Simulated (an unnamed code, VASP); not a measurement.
Ni in VASP and in the unnamed code

INCAR

```
PREC = Accurate ; ENCUT = 520
EDIFF = 1E-6 ; ISMEAR = -1
SIGMA = 0.1 ; LREAL = F
LASPH = T ; NELM = 150
ALGO = Normal ; ISIF = 2
LWAVE = F ; LCHARG = T
ISPIN = 2 ; MAGMOM = 0.6 0.6 -0.6 -0.6
LORBIT = 11 ; LMAXMIX = 4
GGA = CA ; LELF = T
LVHAR = T ; NBANDS = 32
```

The input KPOINTS:

```
Automatic mesh
0
Gamma
  9 9 9
```

File POSCAR:

```
Ni
1.0
    3.5238700000      0.0000000000      0.0000000000
    0.0000000000      3.5238700000      0.0000000000
    0.0000000000      0.0000000000      3.5238700000
Ni
4
Direct
    0.0000000000      0.0000000000      0.0000000000
    0.5000000000      0.5000000000      0.0000000000
    0.5000000000      0.0000000000      0.5000000000
    0.0000000000      0.5000000000      0.5000000000
```

Input for the unnamed code:

```yaml
crystal:
  lattice:
    - [3.52387, 0.0, 0.0]
    - [0.0, 3.52387, 0.0]
    - [0.0, 0.0, 3.52387]
  atoms:
    - { symbol: Ni, position: [0.0, 0.0, 0.0], spin: 0.6 }
    - { symbol: Ni, position: [0.5, 0.5, 0.0], spin: 0.6 }
    - { symbol: Ni, position: [0.5, 0.0, 0.5], spin: -0.6 }
    - { symbol: Ni, position: [0.0, 0.5, 0.5], spin: -0.6 }
magnetization:
  spin_polarized: true
kpoints:
  mp_grid: { grid: [9, 9, 9] }
scf:
  occupations: { method: fermi_dirac, width: 0.1 }
  lower_state_search: "off"
hamiltonian:
  xc: lda
  pseudopotentials: { kind: paw }
output:
  forces: true
  stress: true
  eigenvalues: true
  populations: true
```

Alike in both runs: task single point; functional LDA; k mesh 9 × 9 × 9; occupations fermi-dirac, width 0.1 eV; collinear spin.

|  | VASP | unnamed code |
| --- | --- | --- |
| version | VASP 6.6.1 | unnamed code |
| potentials or method | VASP PAW LDA potentials, release 64 (Ni) | PAW with the unnamed code's default frozen-core files, scalar-relativistic |
| plane-wave cutoff (eV) | 520 | 420 |
| valence electrons in the cell | 40 | 72 |

```csv
,VASP,unnamed code,unnamed code less VASP
pressure (GPa),-18.1,-18.3,-0.26
net moment per atom (μB),0.00,0.00,0.000
```

LDA's correlation is that of Perdew and Zunger in VASP and of Perdew and Wang (1992) in the unnamed code. VASP's potentials hold 40 valence electrons a cell and the unnamed code's 72, so a difference there can come from the potentials and not from the codes. The unnamed code's warnings: seeded moment not kept.

Cost of the runs:

|  | VASP | unnamed code |
| --- | --- | --- |
| wall time | not given | 8.9 s |
| run on | 1 core | 2 threads |
| processor | Intel Xeon Platinum 8375C (Ice Lake) | Arm Neoverse V2 |
| launch command | `mpirun -np 1 vasp_std > vasp.out` | `dft run input.yaml --threads 2 --pin off --max-ram 6144MiB --backend cpu --events-out ev --progress --plain --runs-dir out` |

Each run was timed once on a host shared with other jobs, which can slow it. A time includes anything else that the run computed. The unnamed code was a development build.
